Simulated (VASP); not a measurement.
Runs of VASP 6.6.1 on TiO2. The structure is that of space group R-3m (No. 166), or close to it. The cells are those of the table. 

```csv
cell,gap on the mesh (eV),pressure (GPa),largest force (eV/Å)
"a = 5.605 Å, angles 28.4°, 3 atoms",3.26,37.5,1.01
"a = 5.227 Å, angles 31.8°, 3 atoms",3.47,(b),1.63
"a = 5.411 Å, angles 30.1°, 3 atoms",3.42,32.7,1.37
"a = 4.730 Å, angles 37.6°, 3 atoms",(c),12.5,1.77
"a = 4.583 Å, angles 39.6°, 3 atoms",2.47,(a),1.59
```

Alike in all rows: task single point; level PBE+D3(BJ)+U; potentials or basis VASP PAW PBE potentials, release 64 (Ti_sv, O); no spin polarisation; Ti d U = 4.0 eV; k mesh 12 × 12 × 12; cutoff (eV) 520; smearing gaussian 0.05 eV.

Question: Estimate the missing entries.

Answer: (a) 7.7; (b) 27.7; (c) 2.78.

Caveats: forces of over 1 eV/Å act on the atoms, so gaps and moduli don't describe the material at rest; the stress differs along the axes, from 7 to 53 GPa (at least some runs); the stress differs along the axes, from 13 to 35 GPa (at least some runs); the stress differs along the axes, from 11 to 44 GPa (at least some runs); the stress differs along the axes, from 9 to 19 GPa (at least some runs); the stress differs along the axes, from 1 to 21 GPa (at least some runs).

A k mesh can miss the band edges.

Cost: 5 timed runs behind this (PBE+D3(BJ)+U single point; inputs of 3 atoms) took 2.4 to 6.6 min of wall time each (median 4 min), on one MPI rank of Intel Xeon 6975P-C (Granite Rapids). Launch command: `mpirun -np 1 vasp_std > vasp.out`. The hosts were shared with other jobs.
